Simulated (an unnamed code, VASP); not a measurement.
**Two plane-wave programs on Nb**

```
Nb
1.0
    -1.66395    1.66395    1.66395
     1.66395   -1.66395    1.66395
     1.66395    1.66395   -1.66395
Nb
1
Cartesian
  0.0000 0.0000 0.0000
```

Alike in both runs: task relaxation of cell and atoms; functional PBEsol-based screened hybrid with a share of 0.25 of exact exchange and HFSCREEN = 0.207; k mesh 6 × 6 × 6; occupations fermi-dirac, width 0.05 eV; no spin polarisation.

|  | VASP | unnamed code |
| --- | --- | --- |
| version | VASP 6.6.1 | unnamed code |
| potentials or method | VASP PAW PBE potentials, release 64 (Nb_sv) | unnamed-code PAW |
| plane-wave cutoff (eV) | 500 | 420 |
| valence electrons in the cell | 13 | 13 |

VASP gave:

```
gap on the k mesh at the Fermi level, each at its own relaxed structure (eV)  : none
relaxed volume (Å³/atom)                                                      : 17.01
relaxed length of the cell vector where the two differ most in proportion (Å) : 2.806
```

**Question.** Which values does the unnamed code return?

**Answer.** gap on the k mesh at the Fermi level, each at its own relaxed structure (eV): none; relaxed volume (Å³/atom): 17.05; relaxed length of the cell vector where the two differ most in proportion (Å): 2.808.

VASP's potentials were made for PBE, not for PBEsol-based screened hybrid. A gap of «none» marks a metal or a gap that the smearing closes.

The k mesh is coarse, so the values compare programs but aren't converged. Noted on the unnamed code's run: the plane-wave basis is chosen anew once the cell has moved, so the energies of steps on either side of that aren't comparable.

Cost of the runs:

|  | VASP | unnamed code |
| --- | --- | --- |
| wall time | not given | 34 s |
| run on | 1 core | 2 threads |
| processor | Intel Xeon Platinum 8259CL (Skylake/Cascade Lake) | Intel Xeon at 2.7 GHz |
| launch command | `mpirun -np 1 vasp_std > vasp.out` | `dft run input.yaml --threads 2 --pin off --max-ram 5632MiB --backend cpu --events-out ev --progress --plain --runs-dir out` |

Each time is that of a single run on a host shared with other jobs, which can slow it. The unnamed code's time covers its whole relaxation, of 6 steps. The unnamed code was a development build. These times show the scale of the cost.
